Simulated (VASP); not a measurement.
# As in VASP: single point with PBEsol+D4

Aim: the single point of As with PBEsol+D4.

Everything below comes from runs of VASP 6.6.1. Logs are shortened: lines on timing, memory, paths and dates and some standing lists are left out, and cuts for length are marked.

### 1 The cell of the first run

The cell holds a sheet with vacuum, 2 atoms: a = 3.526 Å, b = 3.526 Å, c = 26.600 Å, α = 90.00°, β = 90.00°, γ = 120.00°.

### 2 Single point, PBEsol+D4

INCAR

```
SYSTEM = As
ALGO = Normal
DIPOL = 0.5 0.5 0.289
EDIFF = 1E-6
ENCUT = 400
GGA = PS
GGA_COMPAT = .False.
IDIPOL = 3
ISIF = 2
ISMEAR = 0
IVDW = 13
LASPH = .True.
LCHARG = .False.
LDIPOL = .True.
LREAL = .False.
LWAVE = .False.
NBANDS = 12
NELM = 120
NELMDL = -8
PREC = Accurate
SIGMA = 0.03
```

KPOINTS

```
k-points
0
Gamma
  12 12 1
  0 0 0
```

POSCAR

```
As
1.0
    3.5256610363      0.0000000000      0.0000000000
   -1.7628305181      3.0533120226      0.0000000000
    0.0000000000      0.0000000000     26.6000000028
As
2
Direct
    0.3333333333      0.6666666667      0.2632802952
    0.6666666667      0.3333333333      0.3156670731
```

Potentials or basis: VASP PAW PBE potentials, release 64 (As).

Command:

```sh
cat potpaw_PBE.64/As/POTCAR > POTCAR
mpirun -np 1 vasp_std > vasp.out
```

OUTCAR:

```text
SYSTEM = As
   EDIFF = 1E-6
   ENCUT = 400
   GGA = PS
   ISIF = 2
   ISMEAR = 0
   IVDW = 13
   LASPH = .True.
   LREAL = .False.
   NELM = 120
   NELMDL = -8
   PREC = Accurate

 ion  position               nearest neighbor table
   1  0.333  0.667  0.263-   2 2.47   2 2.47   2 2.47
   2  0.667  0.333  0.316-   1 2.47   1 2.47   1 2.47

  LATTYP: Found a hexagonal cell.
 ALAT       =     3.5256610363
 C/A-ratio  =     7.5446844518

  Lattice vectors:

 A1 = (   3.5256610363,   0.0000000000,   0.0000000000)
 A2 = (  -1.7628305181,   3.0533120226,   0.0000000000)
 A3 = (   0.0000000000,   0.0000000000,  26.6000000028)

Analysis of symmetry for initial positions (statically):
=====================================================================
 Subroutine PRICEL returns:
 Original cell was already a primitive cell.

 Routine SETGRP: Setting up the symmetry group for a
 hexagonal supercell.

 Subroutine GETGRP returns: Found 12 space group operations
 (whereof  6 operations were pure point group operations)
 out of a pool of 24 trial point group operations.

The static configuration has the point symmetry C_3v.
 The point group associated with its full space group is D_3d.

Analysis of symmetry for dynamics (positions and initial velocities):
=====================================================================
 Subroutine PRICEL returns:
 Original cell was already a primitive cell.

 Routine SETGRP: Setting up the symmetry group for a
 hexagonal supercell.

 Subroutine GETGRP returns: Found 12 space group operations
 (whereof  6 operations were pure point group operations)
 out of a pool of 24 trial point group operations.

The dynamic configuration has the point symmetry C_3v.
 The point group associated with its full space group is D_3d.

 Subroutine INISYM returns: Found 12 space group operations
 (whereof  6 operations are pure point group operations),
 and found     1 'primitive' translations

----------------------------------------------------------------------------------------

                                     Primitive cell

  volume of cell :     286.3475

  direct lattice vectors                    reciprocal lattice vectors
     3.525661036  0.000000000  0.000000000     0.283634754  0.163756601  0.000000000
    -1.762830518  3.053312023  0.000000000     0.000000000  0.327513203  0.000000000
     0.000000000  0.000000000 26.600000003     0.000000000  0.000000000  0.037593985

[... 93 lines left out ...]
   EFERMI_NEDOS =   21; number of points for ismear=-14 and -15
   IALGO  =     38    algorithm
   IMIX   =      4    mixing-type and parameters
     AMIX     =   0.40;   BMIX     =  1.00
     AMIX_MAG =   1.60;   BMIX_MAG =  1.00
  volume/ion in A,a.u.               =     143.17       966.18
  Fermi-wavevector in a.u.,A,eV,Ry     =   0.535111  1.011213  3.895941  0.286344
  Thomas-Fermi vector in A             =   1.559825
   LORBIT       =      0    0 simple, 1 ext, 2 COOP (PROOUT), +10 PAW based schemes
   GGA     = PS    functional components
   LHFCALC =     F    Hartree Fock is set to
   AEXX    =    0.0000 exact exchange contribution
   IVDW    =    13    specifies the selected vdW correction
   LEPSILON=     F    determine dielectric tensor
   LRPA    =     F    only Hartree local field effects (RPA)
 non-spin polarized calculation
 Gauss-broadening in eV      SIGMA  =   0.03
  energy-cutoff  :      400.00
  volume of cell :      286.35
 maximum number of plane-waves:      5225
 NGX is ok and might be reduce to    24

 dipolmoment           0.000000      0.000000     -0.000006 electrons x Angstroem

 number of electron      10.0000003 magnetization

 dipolmoment           0.000000      0.000000      0.000001 electrons x Angstroem

 Free energy of the ion-electron system (eV)
  ---------------------------------------------------
  ext. energy  EPLUGINS =         0.00000000
  ---------------------------------------------------
  free energy    TOTEN  =       -10.00898509 eV

  energy without entropy =      -10.00898509  energy(sigma->0) =      -10.00898509

 E-fermi :  -3.6334     XC(G=0):  -2.0063

 val. band max:       -3.7956313102   @ k =   0.0000   0.0000   0.0000
 cond. band min:      -2.3626793457   @ k =   0.3333   0.0000   0.0000
 fundamental gap:      1.4329519645
 Fermi energy:        -3.6334107935

 k-point     1 :       0.0000    0.0000    0.0000
  band No.  band energies     occupation
      1     -17.8044      2.00000
      2     -11.2140      2.00000
      3      -4.6445      2.00000
      4      -3.7956      2.00000
      5      -3.7956      2.00000
      6      -1.6661      0.00000
      7      -0.2421      0.00000
      8      -0.2421      0.00000
      9       0.9873      0.00000
     10       1.2523      0.00000
     11       1.6441      0.00000
     12       1.9269      0.00000
[... 256 lines left out ...]
 k-point    19 :       0.3333    0.3333    0.0000
  band No.  band energies     occupation
      1     -13.9841      2.00000
      2     -13.9841      2.00000
      3      -8.5910      2.00000
      4      -6.0121      2.00000
      5      -6.0121      2.00000
      6      -2.0897      0.00000
      7       0.7345      0.00000
      8       0.7345      0.00000
      9       4.2127      0.00000
     10       5.2914      0.00000
     11       5.2915      0.00000
     12       5.9808      0.00000

------------------------ aborting loop because EDIFF is reached ----------------------------------------

 vacuum level on the upper side and lower side of the slab       (xc-potential included)        -0.007        -0.007

  DFT-D4 for vdW energy calculation

  Edisp (eV):   -0.23722

  FORCE on cell =-STRESS in cart. coord.  units (eV):
  Direction    XX          YY          ZZ          XY          YZ          ZX
  --------------------------------------------------------------------------------------
  -------------------------------------------------------------------------------------
  Total       0.11115     0.11115     0.16087     0.00000    -0.00000    -0.00000
  in kB       0.62189     0.62189     0.90013     0.00000    -0.00000    -0.00000
  external pressure =        0.71 kB  Pullay stress =        0.00 kB

 VOLUME and BASIS-vectors are now :
 -----------------------------------------------------------------------------
  energy-cutoff  :      400.00
  volume of cell :      286.35
      direct lattice vectors                 reciprocal lattice vectors
     3.525661036  0.000000000  0.000000000     0.283634754  0.163756601  0.000000000
    -1.762830518  3.053312023  0.000000000     0.000000000  0.327513203  0.000000000
     0.000000000  0.000000000 26.600000003     0.000000000  0.000000000  0.037593985

 POSITION                                       TOTAL-FORCE (eV/Angst)
 -----------------------------------------------------------------------------------
     -0.00000      2.03554      7.00326        -0.000000     -0.000000     -0.119419
      1.76283      1.01777      8.39674         0.000000      0.000000      0.119419
 -----------------------------------------------------------------------------------
    total drift:                               -0.000000     -0.000000      0.000010

  FREE ENERGIE OF THE ION-ELECTRON SYSTEM (eV)
  ---------------------------------------------------
  free  energy   TOTEN  =       -10.2462100712 eV

  energy  without entropy=      -10.2462100712  energy(sigma->0) =      -10.24621007

 vacuum level on the upper side and lower side of the slab         1.459         1.458
```

stdout:

```text
POSCAR found type information on POSCAR As
 POSCAR found :  1 types and       2 ions
 scaLAPACK will be used
 -----------------------------------------------------------------------------
|                                                                             |
|                                                                             |
|     You enforced a specific xc type in the INCAR file but a different       |
|     I HOPE YOU KNOW WHAT YOU ARE DOING!                                     |
|                                                                             |
 -----------------------------------------------------------------------------

 LDA part: xc-table for (Slater+PW92), standard interpolation
 POSCAR, INCAR and KPOINTS ok, starting setup
 FFT: planning ... GRIDC
 FFT: planning ... GRID_SOFT
 FFT: planning ... GRID
 WAVECAR not read
 entering main loop
```

It took 79 s on 1 thread of Intel Xeon 8481C, shared host; peak memory 0.3 GiB.

Results:

- Free energy: -10.2462 eV
- Largest force: 0.119 eV/Å
- Band gap on the k mesh: 1.43 eV (least direct gap 2.13 eV)
- Dispersion energy per atom: -0.119 eV

Forces in eV/Å, atoms in the order of the input:
```
As   0.000  0.000 -0.119
As   0.000  0.000  0.119
```

Caveat: the PAW data sets were made with another functional, which shifts forces and pressure a little.
